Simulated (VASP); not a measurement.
# BaTiO3 (P4mm) in VASP: single point with PBE

Aim: the single point of BaTiO3 with PBE.

Everything below comes from runs of VASP 6.6.1. Logs are shortened: lines on timing, memory, paths and dates and some standing lists are left out, and cuts for length are marked.

## 1. The cell of the first run

The structure is tetragonal, space group P4mm (No. 99). The conventional cell has a = 3.985 Å, b = 3.985 Å, c = 4.205 Å, α = 90.00°, β = 90.00°, γ = 90.00°. Within 3.7 Å of Ba (site symmetry 4mm) lie 12 O at 2.80 to 2.99 Å and 8 Ti at 3.47 to 3.56 Å. Within 2.4 Å of Ti (site symmetry 4mm) lie 6 O at 1.81 to 2.39 Å. Within 3.0 Å of O (site symmetry 2mm) lie 2 Ti at 2.00 Å and 4 Ba at 2.80 to 2.99 Å and 8 O at 2.82 to 2.96 Å. Within 2.4 Å of O (site symmetry 4mm) lie 2 Ti at 1.81 to 2.39 Å.

## 2. Single point, PBE

File INCAR:

```
SYSTEM = BaTiO3
PREC = Accurate
ENCUT = 600
EDIFF = 1E-6
ISMEAR = 0
SIGMA = 0.01
LREAL = Auto
LASPH = .TRUE.
NELM = 120
ALGO = Normal
ISIF = 2
LWAVE = .FALSE.
LCHARG = .TRUE.
GGA = PE
LELF = .TRUE.
LVHAR = .TRUE.
NBANDS = 186
GGA_COMPAT = .FALSE.
```

File KPOINTS:

```
Automatic mesh
0
G
  1 1 1
  0 0 0
```

File POSCAR:

```
BaTiO3
1.0
    7.9691230621      0.0000000000      0.0000000000
    0.0000000000      7.9691230621      0.0000000000
    0.0000000000      0.0000000000      8.4107998773
Ba Ti O
8 8 24
Direct
    0.2500000000      0.2500000000      0.2957298981
    0.2500000000      0.2500000000      0.7957298981
    0.2500000000      0.7500000000      0.2957298981
    0.2500000000      0.7500000000      0.7957298981
    0.7500000000      0.2500000000      0.2957298981
    0.7500000000      0.2500000000      0.7957298981
    0.7500000000      0.7500000000      0.2957298981
    0.7500000000      0.7500000000      0.7957298981
    0.0000000000      0.0000000000      0.0544222454
    0.0000000000      0.0000000000      0.5544222454
    0.0000000000      0.5000000000      0.0544222454
    0.0000000000      0.5000000000      0.5544222454
    0.5000000000      0.0000000000      0.0544222454
    0.5000000000      0.0000000000      0.5544222454
    0.5000000000      0.5000000000      0.0544222454
    0.5000000000      0.5000000000      0.5544222454
    0.0000000000      0.2500000000      0.0300389128
    0.2500000000      0.0000000000      0.0300389128
    0.0000000000      0.0000000000      0.2697685258
    0.0000000000      0.2500000000      0.5300389128
    0.2500000000      0.0000000000      0.5300389128
    0.0000000000      0.0000000000      0.7697685258
    0.0000000000      0.7500000000      0.0300389128
    0.2500000000      0.5000000000      0.0300389128
    0.0000000000      0.5000000000      0.2697685258
    0.0000000000      0.7500000000      0.5300389128
    0.2500000000      0.5000000000      0.5300389128
    0.0000000000      0.5000000000      0.7697685258
    0.5000000000      0.2500000000      0.0300389128
    0.7500000000      0.0000000000      0.0300389128
    0.5000000000      0.0000000000      0.2697685258
    0.5000000000      0.2500000000      0.5300389128
    0.7500000000      0.0000000000      0.5300389128
    0.5000000000      0.0000000000      0.7697685258
    0.5000000000      0.7500000000      0.0300389128
    0.7500000000      0.5000000000      0.0300389128
    0.5000000000      0.5000000000      0.2697685258
    0.5000000000      0.7500000000      0.5300389128
    0.7500000000      0.5000000000      0.5300389128
    0.5000000000      0.5000000000      0.7697685258
```

Potentials or basis: VASP PAW PBE potentials, release 64 (Ba_sv, Ti_sv, O).

The run is started by

```
> cat potpaw_PBE.64/Ba_sv/POTCAR potpaw_PBE.64/Ti_sv/POTCAR potpaw_PBE.64/O/POTCAR > POTCAR
> mpirun -np 1 vasp_gam > vasp.out
```

OUTCAR:

```text
SYSTEM = BaTiO3
   PREC = Accurate
   ENCUT = 600
   EDIFF = 1E-6
   ISMEAR = 0
   LREAL = Auto
   LASPH = .TRUE.
   NELM = 120
   ISIF = 2
   GGA = PE

 ion  position               nearest neighbor table
   1  0.250  0.250  0.296-  20 2.80  21 2.80  27 2.80  32 2.80  19 2.83  31 2.83  25 2.83  37 2.83
                            29 2.99  24 2.99  18 2.99  17 2.99   9 3.47  11 3.47  13 3.47  15 3.47
   2  0.250  0.250  0.796-  17 2.80  18 2.80  24 2.80  29 2.80  28 2.83  22 2.83  34 2.83  40 2.83
                            21 2.99  32 2.99  27 2.99  20 2.99  10 3.47  12 3.47  14 3.47  16 3.47
   3  0.250  0.750  0.296-  21 2.80  26 2.80  27 2.80  38 2.80  25 2.83  31 2.83  37 2.83  19 2.83
                            18 2.99  35 2.99  23 2.99  24 2.99   9 3.47  11 3.47  13 3.47  15 3.47
   4  0.250  0.750  0.796-  18 2.80  23 2.80  24 2.80  35 2.80  28 2.83  34 2.83  22 2.83  40 2.83
                            26 2.99  27 2.99  38 2.99  21 2.99  10 3.47  12 3.47  14 3.47  16 3.47
   5  0.750  0.250  0.296-  20 2.80  32 2.80  33 2.80  39 2.80  19 2.83  25 2.83  37 2.83  31 2.83
                            30 2.99  36 2.99  17 2.99  29 2.99   9 3.47  11 3.47  13 3.47  15 3.47
   6  0.750  0.250  0.796-  17 2.80  29 2.80  30 2.80  36 2.80  28 2.83  34 2.83  22 2.83  40 2.83
                            20 2.99  32 2.99  39 2.99  33 2.99  10 3.47  12 3.47  14 3.47  16 3.47
   7  0.750  0.750  0.296-  26 2.80  33 2.80  38 2.80  39 2.80  25 2.83  37 2.83  19 2.83  31 2.83
                            36 2.99  23 2.99  30 2.99  35 2.99   9 3.47  11 3.47  13 3.47  15 3.47
   8  0.750  0.750  0.796-  23 2.80  30 2.80  35 2.80  36 2.80  34 2.83  28 2.83  22 2.83  40 2.83
                            26 2.99  38 2.99  39 2.99  33 2.99  10 3.47  12 3.47  14 3.47  16 3.47
   9  0.000  0.000  0.054-  19 1.81  18 2.00  17 2.00  23 2.00  30 2.00  22 2.39   5 3.47   7 3.47
[... 37 lines left out ...]
  39  0.750  0.500  0.530-  12 2.00  16 2.00   5 2.80   7 2.80   6 2.99   8 2.99
  40  0.500  0.500  0.770-  16 1.81  15 2.39   6 2.83   8 2.83   2 2.83   4 2.83

  LATTYP: Found a simple tetragonal cell.
 ALAT       =     7.9691230621
 C/A-ratio  =     1.0554235155

  Lattice vectors:

 A1 = (   7.9691230621,   0.0000000000,   0.0000000000)
 A2 = (   0.0000000000,   7.9691230621,   0.0000000000)
 A3 = (   0.0000000000,   0.0000000000,   8.4107998773)

Analysis of symmetry for initial positions (statically):
=====================================================================
 Subroutine PRICEL returns following result:

  LATTYP: Found a simple tetragonal cell.
 ALAT       =     3.9845615311
 C/A-ratio  =     1.0554235155

  Lattice vectors:

 A1 = (   3.9845615311,   0.0000000000,   0.0000000000)
 A2 = (   0.0000000000,   3.9845615311,   0.0000000000)
 A3 = (   0.0000000000,   0.0000000000,   4.2053999387)

   8 primitive cells build up your supercell.

 Routine SETGRP: Setting up the symmetry group for a
 simple tetragonal supercell.

 Subroutine GETGRP returns: Found  8 space group operations
 (whereof  8 operations were pure point group operations)
 out of a pool of 16 trial point group operations.

The static configuration has the point symmetry C_4v.

Analysis of symmetry for dynamics (positions and initial velocities):
=====================================================================
 Subroutine PRICEL returns following result:

  LATTYP: Found a simple tetragonal cell.
 ALAT       =     3.9845615311
 C/A-ratio  =     1.0554235155

  Lattice vectors:

 A1 = (   3.9845615311,   0.0000000000,   0.0000000000)
 A2 = (   0.0000000000,   3.9845615311,   0.0000000000)
 A3 = (   0.0000000000,   0.0000000000,   4.2053999387)

   8 primitive cells build up your supercell.

 Routine SETGRP: Setting up the symmetry group for a
 simple tetragonal supercell.

 Subroutine GETGRP returns: Found  8 space group operations
 (whereof  8 operations were pure point group operations)
 out of a pool of 16 trial point group operations.

The dynamic configuration has the point symmetry C_4v.

 Subroutine INISYM returns: Found  8 space group operations
 (whereof  8 operations are pure point group operations),
 and found     8 'primitive' translations

----------------------------------------------------------------------------------------

                                     Primitive cell

  volume of cell :      66.7680

  direct lattice vectors                    reciprocal lattice vectors
     3.984561531  0.000000000  0.000000000     0.250968643  0.000000000  0.000000000
     0.000000000  3.984561531  0.000000000     0.000000000  0.250968643  0.000000000
     0.000000000  0.000000000  4.205399939     0.000000000  0.000000000  0.237789512

  length of vectors
     3.984561531  3.984561531  4.205399939     0.250968643  0.250968643  0.237789512

  position of ions in fractional coordinates (direct lattice)
     0.500000000  0.500000000  0.591459796
     0.000000000  0.000000000  0.108844491
     0.000000000  0.500000000  0.060077826
     0.500000000  0.000000000  0.060077826
     0.000000000  0.000000000  0.539537052

  ion indices of the primitive-cell ions
   primitive index   ion index
                 1           1
                 2           9
                 3          20
                 4          21
                 5          19

----------------------------------------------------------------------------------------

 KPOINTS: Automatic mesh

Automatic generation of k-mesh.
 Grid dimensions read from file:
 generate k-points for:    1    1    1

 Generating k-lattice:

  Cartesian coordinates                     Fractional coordinates (reciprocal lattice)
     0.125484321  0.000000000  0.000000000     1.000000000  0.000000000  0.000000000
     0.000000000  0.125484321  0.000000000     0.000000000  1.000000000  0.000000000
     0.000000000  0.000000000  0.118894756     0.000000000  0.000000000  1.000000000

  Length of vectors
     0.125484321  0.125484321  0.118894756

  Shift w.r.t. Gamma in fractional coordinates (k-lattice)
     0.000000000  0.000000000  0.000000000

 Subroutine IBZKPT returns following result:
 ===========================================

 Found      1 irreducible k-points:

 Following reciprocal coordinates:
            Coordinates               Weight
  0.000000  0.000000  0.000000      1.000000
   k-points           NKPTS =      1   k-points in BZ     NKDIM =      1   number of bands    NBANDS=    186
   number of dos      NEDOS =    301   number of ions     NIONS =     40
   total plane-waves  NPLWV = 286720
   dimension x,y,z NGX =    64 NGY =   64 NGZ =   70
   dimension x,y,z NGXF=   128 NGYF=  128 NGZF=  140
   ions per type =               8   8  24
   NGX,Y,Z   is equivalent  to a cutoff of  13.35, 13.35, 13.84 a.u.
   NGXF,Y,Z  is equivalent  to a cutoff of  26.70, 26.70, 27.67 a.u.
 SYSTEM =  BaTiO3
   PREC   = accura    normal or accurate (medium, high low for compatibility)
   ISTART =      0    job   : 0-new  1-cont  2-samecut
   ICHARG =      2    charge: 1-file 2-atom 10-const
   ISPIN  =      1    spin polarized calculation?
   LNONCOLLINEAR =      F non collinear calculations
   LSORBIT =      F    spin-orbit coupling
   LASPH  =      T    aspherical Exc in radial PAW
   ENCUT  =  600.0 eV  44.10 Ry    6.64 a.u.  15.92 15.92 16.80*2*pi/ulx,y,z
   NELM   =    120;   NELMIN=  2; NELMDL= -5     # of ELM steps
   EDIFF  = 0.1E-05   stopping-criterion for ELM
   LREAL  =      T    real-space projection
   EDIFFG = 0.1E-04   stopping-criterion for IOM
   NSW    =      0    number of steps for IOM
   IBRION =     -1    ionic relax: 0-MD 1-quasi-New 2-CG
   NFREE  =      0    steps in history (QN), initial steepest desc. (CG)
   ISIF   =      2    stress and relaxation
   ISYM   =      2    0-nonsym 1-usesym 2-fastsym
   POTIM  = 0.5000    time-step for ionic-motion
   TEBEG  =    0.0;   TEEND  =   0.0 temperature during run
   PSTRESS=    0.0 pullay stress
   NELECT =     320.0000    total number of electrons
   NUPDOWN=      -1.0000    fix difference up-down
   EMIN   =  10.00;   EMAX   =-10.00  energy-range for DOS
   EFERMI =   0.00;   METHOD = LEGACY
   ISMEAR =     0;   SIGMA  =   0.01  broadening in eV -4-tet -1-fermi 0-gaus
   EFERMI_NEDOS =   21; number of points for ismear=-14 and -15
   IALGO  =     38    algorithm
   IMIX   =      4    mixing-type and parameters
     AMIX     =   0.40;   BMIX     =  1.00
     AMIX_MAG =   1.60;   BMIX_MAG =  1.00
  volume/ion in A,a.u.               =      13.35        90.11
  Fermi-wavevector in a.u.,A,eV,Ry     =   1.380084  2.607980 25.914071  1.904631
  Thomas-Fermi vector in A             =   2.504993
   LORBIT       =      0    0 simple, 1 ext, 2 COOP (PROOUT), +10 PAW based schemes
   GGA     = PE    functional components
   LHFCALC =     F    Hartree Fock is set to
   AEXX    =    0.0000 exact exchange contribution
   IVDW    =     0    specifies the selected vdW correction
   LEPSILON=     F    determine dielectric tensor
   LRPA    =     F    only Hartree local field effects (RPA)
 non-spin polarized calculation
 Gauss-broadening in eV      SIGMA  =   0.01
  energy-cutoff  :      600.00
  volume of cell :      534.14
 maximum number of plane-waves:      8889
 NGX is ok and might be reduce to    64

 number of electron     319.9999902 magnetization

 Free energy of the ion-electron system (eV)
  ---------------------------------------------------
  ext. energy  EPLUGINS =         0.00000000
  ---------------------------------------------------
  free energy    TOTEN  =      -317.47926485 eV

  energy without entropy =     -317.47926485  energy(sigma->0) =     -317.47926485

 E-fermi :   3.9843     XC(G=0): -11.0188

 val. band max:        3.8051622256   @ k =   0.0000   0.0000   0.0000
 cond. band min:       5.4591622860   @ k =   0.0000   0.0000   0.0000
 fundamental gap:      1.6540000604
 Fermi energy:         3.9842569272

 k-point     1 :       0.0000    0.0000    0.0000
  band No.  band energies     occupation
      1     -52.9905      2.00000
      2     -52.9901      2.00000
      3     -52.9895      2.00000
      4     -52.9895      2.00000
      5     -52.9890      2.00000
      6     -52.9890      2.00000
[... 164 lines left out ...]
    171       7.1438      0.00000
    172       7.1438      0.00000
 [bands above 172 left out]

------------------------ aborting loop because EDIFF is reached ----------------------------------------

  FORCE on cell =-STRESS in cart. coord.  units (eV):
  Direction    XX          YY          ZZ          XY          YZ          ZX
  --------------------------------------------------------------------------------------
  -------------------------------------------------------------------------------------
  Total        7.0013522      7.0013522     12.0729329      0.0000000      0.0000000      0.0000000
  in kB       21.0007180     21.0007180     36.2130416      0.0000000      0.0000000      0.0000000
  external PRESSURE =      26.0714925 kB  Pullay stress =       0.0000000 kB

 VOLUME and BASIS-vectors are now :
 -----------------------------------------------------------------------------
  energy-cutoff  :      600.00
  volume of cell :      534.14
      direct lattice vectors                 reciprocal lattice vectors
     7.969123062  0.000000000  0.000000000     0.125484321  0.000000000  0.000000000
     0.000000000  7.969123062  0.000000000     0.000000000  0.125484321  0.000000000
     0.000000000  0.000000000  8.410799877     0.000000000  0.000000000  0.118894756

 POSITION                                       TOTAL-FORCE (eV/Angst)
 -----------------------------------------------------------------------------------
      1.99228      1.99228      2.48732         0.000000      0.000000      0.114910
      1.99228      1.99228      6.69272         0.000000     -0.000000      0.114910
      1.99228      5.97684      2.48732         0.000000     -0.000000      0.114910
      1.99228      5.97684      6.69272         0.000000      0.000000      0.114910
      5.97684      1.99228      2.48732         0.000000      0.000000      0.114910
      5.97684      1.99228      6.69272         0.000000     -0.000000      0.114910
[... 32 lines left out ...]
      5.97684      3.98456      4.45805        -0.000000     -0.000000     -0.617418
      3.98456      3.98456      6.47437        -0.000000      0.000000     -0.521689
 -----------------------------------------------------------------------------------
    total drift:                                0.000000      0.000000     -0.025087

  FREE ENERGIE OF THE ION-ELECTRON SYSTEM (eV)
  ---------------------------------------------------
  free  energy   TOTEN  =      -317.4792648475 eV

  energy  without entropy=     -317.4792648475  energy(sigma->0) =     -317.47926485
```

Wall time 6.1 min (1 thread of Intel Xeon 8481C, shared host); peak memory 0.61 GiB.

Results:

```yaml
Free_energy: -317.4793 eV
Pressure: 2.6 GPa
Largest_force: 1.642 eV/Å
Band_gap_on_the_k_mesh: 1.65 eV
```

Forces on the atoms (eV/Å):
```
Ba   0.000  0.000  0.115
Ba   0.000  0.000  0.115
Ba   0.000  0.000  0.115
Ba   0.000  0.000  0.115
Ba   0.000  0.000  0.115
Ba   0.000  0.000  0.115
Ba   0.000  0.000  0.115
Ba   0.000  0.000  0.115
Ti   0.000  0.000  1.642
Ti   0.000  0.000  1.642
Ti   0.000  0.000  1.642
Ti   0.000  0.000  1.642
Ti   0.000  0.000  1.642
Ti   0.000  0.000  1.642
Ti   0.000  0.000  1.642
Ti   0.000  0.000  1.642
O    0.000  0.000 -0.617
O    0.000  0.000 -0.617
O    0.000  0.000 -0.522
O    0.000  0.000 -0.617
O    0.000  0.000 -0.617
O    0.000  0.000 -0.522
O    0.000  0.000 -0.617
O    0.000  0.000 -0.617
O    0.000  0.000 -0.522
O    0.000  0.000 -0.617
O    0.000  0.000 -0.617
O    0.000  0.000 -0.522
O    0.000  0.000 -0.617
O    0.000  0.000 -0.617
O    0.000  0.000 -0.522
O    0.000  0.000 -0.617
O    0.000  0.000 -0.617
O    0.000  0.000 -0.522
O    0.000  0.000 -0.617
O    0.000  0.000 -0.617
O    0.000  0.000 -0.522
O    0.000  0.000 -0.617
O    0.000  0.000 -0.617
O    0.000  0.000 -0.522
```

Stress tensor (GPa, compression positive):
```
2.10 0.00 0.00
0.00 2.10 0.00
0.00 0.00 3.62
```

Levels at points of the mesh, in eV from the valence-band top:
| k point | band 156 | band 157 | band 158 | band 159 | band 160 | band 161 | band 162 | band 163 | band 164 | band 165 |
| --- | --- | --- | --- | --- | --- | --- | --- | --- | --- | --- |
| (0.00, 0.00, 0.00) | -0.55 | -0.49 | -0.49 | -0.06 | 0.00 | 1.65 | 1.77 | 2.34 | 2.34 | 2.41 |

Caveat: the k points lie up to 0.79 Å⁻¹ apart; spin-orbit coupling is left out, which moves the levels of the heavy elements; forces of over 1 eV/Å act on the atoms, so gaps and moduli don't describe the material at rest. A k mesh can miss the band edges.
